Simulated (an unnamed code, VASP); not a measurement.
## ZrOF2: VASP beside the unnamed code

```
CELL_PARAMETERS angstrom
3.91067 0.00000 0.00000
0.00000 4.23118 0.00000
0.00000 0.00000 8.44937
ATOMIC_POSITIONS crystal
Zr 0.00000 0.46912 0.43309
Zr 0.00000 0.53088 0.93309
O 0.50000 0.41758 0.45981
O 0.50000 0.58242 0.95981
F 0.00000 0.04144 0.91910
F 0.00000 0.95856 0.41910
F 0.00000 0.52426 0.68774
F 0.00000 0.47574 0.18774
```

Change from the starting cell: the structure that the rattled cell fell into.

Alike in both runs: functional PBE; k mesh 6 × 6 × 4; occupations gaussian, width 0.02 eV; no spin polarisation.

The unnamed code relaxed the structure, and its values are those at the end. VASP's run is a single point on that final structure, the one shown.

|  | VASP | unnamed code |
| --- | --- | --- |
| version | VASP 6.6.1 | unnamed code |
| potentials or method | VASP PAW PBE potentials, release 64 (Zr_sv, O, F), cutoff 520 eV | scalar-relativistic, plane waves, PAW |
| valence electrons in the cell | 64 | 64 |

```tsv
	VASP	unnamed code	unnamed code less VASP
gap on the k mesh at the Fermi level (eV)	3.83	3.84	+0.014
least direct gap on the mesh (eV)	3.84	3.86	+0.013
pressure (GPa)	0.1	0.0	-0.12
rms of the force components (eV/Å)	0.010	0.003	-0.0071
```

The functional is the same, so the differences come from potentials, cutoffs and numerics.

Run times:

|  | VASP | unnamed code |
| --- | --- | --- |
| wall time | not given | 48 s |
| run on | 1 core | 1 thread |
| processor | Intel Xeon Platinum 8488C (Sapphire Rapids) | AMD EPYC 9R45 (Zen 5) |
| launch command | `mpirun -np 1 vasp_std > vasp.out` | `dft run input.yaml --threads 1 --pin off --max-ram 2560MiB --backend cpu --events-out ev --progress --plain --runs-dir out` |

Each time is that of a single run on a shared host, so it is rough. The unnamed code's time covers its whole relaxation, of 5 steps. The unnamed code was a development build. These times show the scale of the cost.
